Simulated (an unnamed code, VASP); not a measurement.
# One calculation of Ge, two programs

```
Ge
1.0
     3.99594    0.00000    0.00000
    -1.99797    3.46059    0.00000
     0.00000    0.00000    6.60200
Ge
4
Cartesian
  0.0000 2.3071 0.4157
  1.9980 1.1535 3.7167
  0.0000 2.3071 2.8853
  1.9980 1.1535 6.1863
```

Alike in both runs: functional r2SCAN; k mesh 12 × 12 × 6; occupations gaussian, width 0.01 eV; no spin polarisation.

The unnamed code relaxed the structure, and its values are those at the end. VASP's run is a single point on that final structure, the one shown.

|  | VASP | unnamed code |
| --- | --- | --- |
| version | VASP 6.6.1 | unnamed code |
| potentials or method | VASP PAW PBE potentials, release 64 (Ge_d) | scalar-relativistic, plane waves, PAW |
| plane-wave cutoff (eV) | 520 | 500 |
| valence electrons in the cell | 56 | 56 |

|  | VASP | unnamed code | unnamed code less VASP |
| --- | --- | --- | --- |
| gap on the k mesh at the Fermi level (eV) | 0.07 | 0.10 | +0.021 |
| least direct gap on the mesh (eV) | 0.07 | 0.10 | +0.021 |
| pressure (GPa) | 0.0 | 0.0 | -0.04 |
| rms of the force components (eV/Å) | 0.003 | 0.000 | -0.0031 |

VASP's potentials were made for PBE, not for r2SCAN.

How long it took:

- unnamed code: 34 s of wall time on 1 thread of an Intel Xeon Platinum 8488C (Sapphire Rapids), started by `dft run input.yaml --threads 1 --pin off --max-ram 2560MiB --backend cpu --events-out ev --progress --plain --runs-dir out`.

Each run was timed once on a host shared with other jobs, which can slow it. The unnamed code's time covers its whole relaxation, of 2 steps. The unnamed code was a development build.
